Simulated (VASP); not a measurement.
# ZnSe (F-43m) in VASP: a series of runs, part 2 of 2

VASP 6.6.1. Earlier steps stand in the parts before.

## 3. Relaxation of cell and atoms, LDA, target pressure 16 GPa, at which the enthalpy is minimised

This run uses another cell than the first one, of 21.57 Å³/atom.

Input file INCAR:

```
SYSTEM = ZnSe
PREC = Accurate
ENCUT = 500
EDIFF = 1E-7
ISMEAR = 0
SIGMA = 0.01
LREAL = .False.
LASPH = .True.
NELM = 120
ALGO = Normal
ISIF = 3
LWAVE = .False.
LCHARG = .False.
IBRION = 2
NSW = 80
EDIFFG = -0.001
PSTRESS = 160.0
GGA_COMPAT = .False.
NELMIN = 4
```

Input file KPOINTS:

```
regular mesh
0
Gamma
  8 8 8
  0 0 0
```

Input file POSCAR:

```
ZnSe
1.0
    0.0000000000      2.7837680061      2.7837680061
    2.7837680061      0.0000000000      2.7837680061
    2.7837680061      2.7837680061      0.0000000000
Zn Se
1 1
Direct
    0.0000000000      0.0000000000      0.0000000000
    0.7500000000      0.7500000000      0.7500000000
```

Potentials or basis: VASP PAW LDA potentials, release 64 (Zn, Se).

On the command line:

```bash
cat potpaw_LDA.64/Zn/POTCAR potpaw_LDA.64/Se/POTCAR > POTCAR
mpirun -np 1 vasp_std > vasp.out
```

Run time: 2 min. Hardware: 1 thread of Intel Xeon 8481C, shared host; peak memory 0.16 GiB.

It converged, with:

* Free energy: -7.1000 eV
* Relaxed volume: 18.54 Å³/atom
* Relaxed cell: a = 3.743 Å, b = 3.743 Å, c = 3.743 Å, α = 60.00°, β = 60.00°, γ = 60.00°
* Space group after relaxing (to 0.1 Å): F-43m (No. 216)
* Energy change on relaxing (the run minimises the enthalpy): +135.8 meV/atom
* Ionic steps: 10
* Pressure after relaxing: 16.0 GPa
* Band gap on the k mesh: 1.97 eV

The path:
```tsv
step	energy change (eV)	largest force (eV/Å)	pressure (GPa)	volume (Å³)
1	0.0000	0.0000	0.36	43.14
2	1.3671	0.0000	49.04	31.29
3	0.2516	0.0000	15.23	37.28
4	0.2683	0.0000	15.91	37.11
5	0.2798	0.0000	16.33	36.99
6	0.2616	0.0000	15.59	37.18
7	0.2714	0.0000	16.01	37.08
8	0.2711	0.0000	15.97	37.08
9	0.2726	0.0000	16.05	37.06
10	0.2716	0.0000	15.99	37.07
```

Final structure:
```
CELL_PARAMETERS angstrom
0.00000 2.64655 2.64655
2.64655 0.00000 2.64655
2.64655 2.64655 0.00000
ATOMIC_POSITIONS crystal
Zn 0.00000 0.00000 0.00000
Se 0.75000 0.75000 0.75000
```

Levels at points of the mesh, in eV from the valence-band top:
| k point | band 6 | band 7 | band 8 | band 9 | band 10 | band 11 | band 12 | band 13 |
| --- | --- | --- | --- | --- | --- | --- | --- | --- |
| (0.00, 0.00, 0.00) | -7.08 | 0.00 | 0.00 | 0.00 | 1.97 | 5.57 | 5.57 | 5.57 |
| (0.50, 0.00, 0.00) | -6.89 | -6.73 | -1.22 | -1.22 | 2.73 | 6.18 | 6.18 | 8.72 |
| (0.50, 0.50, 0.00) | -6.82 | -5.79 | -3.05 | -3.05 | 2.28 | 3.18 | 12.23 | 12.56 |

Caveat: the cell is relaxed towards a set pressure, so the run minimises the enthalpy, not the energy. Zero-point motion and thermal expansion aren't in these numbers.

## 4. Relaxation of cell and atoms, LDA, target pressure 6 GPa, at which the enthalpy is minimised

This run uses another cell than the first one, of 20.09 Å³/atom.

Input file INCAR:

```
PREC     = Accurate       # precision mode
ENCUT    = 500            # plane-wave cutoff, eV
EDIFF    = 1E-7           # SCF threshold, eV
ISMEAR   = 0              # smearing method
SIGMA    = 0.01           # smearing width, eV
LREAL    = F              # projectors in reciprocal space
LASPH    = T              # aspherical terms in the spheres
NELM     = 120            # most SCF steps
ALGO     = Normal         # electronic algorithm
ISIF     = 3              # what is computed and relaxed
LWAVE    = F              # write WAVECAR
LCHARG   = F              # write CHGCAR
GGA      = CA             # functional
IBRION   = 2              # ionic algorithm
NSW      = 80             # ionic steps
EDIFFG   = -0.001         # ionic threshold
PSTRESS  = 60.0         
GGA_COMPAT= F            
NELMIN   = 4
```

Input file KPOINTS:

```
Automatic mesh
0
Gamma
  10 10 10
```

Input file POSCAR:

```
ZnSe
1.0
    0.0000000000      2.7184863105      2.7184863105
    2.7184863105      0.0000000000      2.7184863105
    2.7184863105      2.7184863105      0.0000000000
Zn Se
1 1
Direct
    0.0000000000      0.0000000000      0.0000000000
    0.7500000000      0.7500000000      0.7500000000
```

Potentials or basis: VASP PAW LDA potentials, release 64 (Zn, Se).

On the command line:

```bash
cat potpaw_LDA.64/Zn/POTCAR potpaw_LDA.64/Se/POTCAR > POTCAR
mpirun -np 1 vasp_std > vasp.out
```

OUTCAR:

```text
PREC = Accurate
   ENCUT = 500
   EDIFF = 1E-7
   ISMEAR = 0
   LREAL = F
   LASPH = T
   NELM = 120
   ISIF = 3
   GGA = CA
   IBRION = 2
   NSW = 80
   EDIFFG = -0.001
   PSTRESS = 60.0
   NELMIN = 4

 ion  position               nearest neighbor table
   1  0.000  0.000  0.000-   2 2.35   2 2.35   2 2.35   2 2.35
   2  0.750  0.750  0.750-   1 2.35   1 2.35   1 2.35   1 2.35

  LATTYP: Found a face centered cubic cell.
 ALAT       =     5.4369726210

  Lattice vectors:

 A1 = (   0.0000000000,   2.7184863105,   2.7184863105)
 A2 = (   2.7184863105,   0.0000000000,   2.7184863105)
 A3 = (   2.7184863105,   2.7184863105,   0.0000000000)

Analysis of symmetry for initial positions (statically):
[... 408 lines left out ...]
  free energy    TOTEN  =        -7.32021369 eV

  energy without entropy =       -7.32021369  energy(sigma->0) =       -7.32021369

 E-fermi :   2.6977     XC(G=0): -10.2408

 val. band max:        2.6379148082   @ k =   0.0000   0.0000   0.0000
 cond. band min:       4.2158670175   @ k =   0.0000   0.0000   0.0000
 fundamental gap:      1.5779522092
 Fermi energy:         2.6977438838

 k-point     1 :       0.0000    0.0000    0.0000
  band No.  band energies     occupation
      1     -11.4964      2.00000
      2      -4.5504      2.00000
      3      -4.5504      2.00000
      4      -4.5504      2.00000
      5      -4.0752      2.00000
      6      -4.0752      2.00000
      7       2.6379      2.00000
      8       2.6379      2.00000
      9       2.6379      2.00000
     10       4.2159      0.00000
     11       8.2833      0.00000
     12       8.2833      0.00000
     13       8.2833      0.00000
[... 354 lines left out ...]
  band No.  band energies     occupation
      1     -10.4451      2.00000
      2      -4.5823      2.00000
      3      -4.3152      2.00000
      4      -4.3072      2.00000
      5      -4.0488      2.00000
      6      -4.0266      2.00000
      7      -1.8246      2.00000
      8       0.2001      2.00000
      9       0.4713      2.00000
     10       5.8510      0.00000
     11       6.7556      0.00000
     12      11.1878      0.00000
     13      12.1631      0.00000

 [... further k-points ...]
[... 5 lines left out ...]
  --------------------------------------------------------------------------------------
  -------------------------------------------------------------------------------------
  Total        1.5114439      1.5114439      1.5114439      0.0000000      0.0000000     -0.0000000
  in kB       59.9743161     59.9743161     59.9743161      0.0000000      0.0000000     -0.0000000
  external PRESSURE =      -0.0256839 kB  Pullay stress =      60.0000000 kB
[... 21 lines left out ...]
  energy  without entropy=       -7.3202136856  energy(sigma->0) =       -7.32021369

  enthalpy is  TOTEN    =        -5.8081225157 eV   P V=        1.5120911699

 reached required accuracy - stopping structural energy minimisation
```

CONTCAR:

```text
ZnSe
   1.00000000000000
     0.0000000000000000    2.7229255760029361    2.7229255760029361
     2.7229255760029361   -0.0000000000000000    2.7229255760029361
     2.7229255760029361    2.7229255760029361   -0.0000000000000000
  Zn              Se
     1     1
Direct
     0.0000000000000000    0.0000000000000000    0.0000000000000000
     0.7500000000000000    0.7500000000000000    0.7500000000000000

  0.00000000E+00  0.00000000E+00  0.00000000E+00
  0.00000000E+00  0.00000000E+00  0.00000000E+00
```

Run time: 86 s. Hardware: 1 thread of Intel Xeon 8481C, shared host; peak memory 0.16 GiB.

What came out:

```yaml
Free_energy: -7.3202 eV
Relaxed_volume: 20.19 Å³/atom
Relaxed_cell: a = 3.851 Å, b = 3.851 Å, c = 3.851 Å, α = 60.00°, β = 60.00°, γ = 60.00°
Space_group_after_relaxing_to_0.1_Å: F-43m (No. 216)
Energy_change_on_relaxing_the_run_minimises_the_enthalpy: -3.8 meV/atom
Ionic_steps: 7
Pressure_after_relaxing: 6.0 GPa
Band_gap_on_the_k_mesh: 1.58 eV
```

Step by step:
| step | energy change (eV) | largest force (eV/Å) | pressure (GPa) | volume (Å³) |
| --- | --- | --- | --- | --- |
| 1 | 0.0000 | 0.0000 | 6.47 | 40.18 |
| 2 | -0.0131 | 0.0000 | 5.63 | 40.53 |
| 3 | -0.0077 | 0.0000 | 6.03 | 40.38 |
| 4 | -0.0081 | 0.0000 | 5.96 | 40.39 |
| 5 | -0.0079 | 0.0000 | 5.98 | 40.38 |
| 6 | -0.0075 | 0.0000 | 6.02 | 40.37 |
| 7 | -0.0077 | 0.0000 | 6.00 | 40.38 |

Final structure:
```xyz
2
Lattice="0.0000 2.7229 2.7229 2.7229 0.0000 2.7229 2.7229 2.7229 0.0000" Properties=species:S:1:pos:R:3 pbc="T T T"
Zn    0.0000    0.0000    0.0000
Se    4.0844    4.0844    4.0844
```

Caveat: the cell is relaxed towards a set pressure, so the run minimises the enthalpy, not the energy.

## 5. Overview

| cell | k mesh | gap on the mesh (eV) | pressure (GPa) |
| --- | --- | --- | --- |
| relaxed to 9 GPa from a = 3.808 Å, angles 60.0°, 2 atoms | 10 × 10 × 10 | 1.71 | 9.0 |
| relaxed to 16 GPa from a = 3.937 Å, angles 60.0°, 2 atoms | 8 × 8 × 8 | 1.97 | 16.0 |
| relaxed to 6 GPa from a = 3.845 Å, angles 60.0°, 2 atoms | 10 × 10 × 10 | 1.58 | 6.0 |

Alike in all rows: task relaxation of cell and atoms; level LDA; potentials or basis VASP PAW LDA potentials, release 64 (Zn, Se); no spin polarisation; cutoff (eV) 500; smearing gaussian 0.01 eV.

Caveats: the cell is relaxed towards a set pressure, so the run minimises the enthalpy, not the energy.

Absolute energies hang on the potentials; compare differences alone.
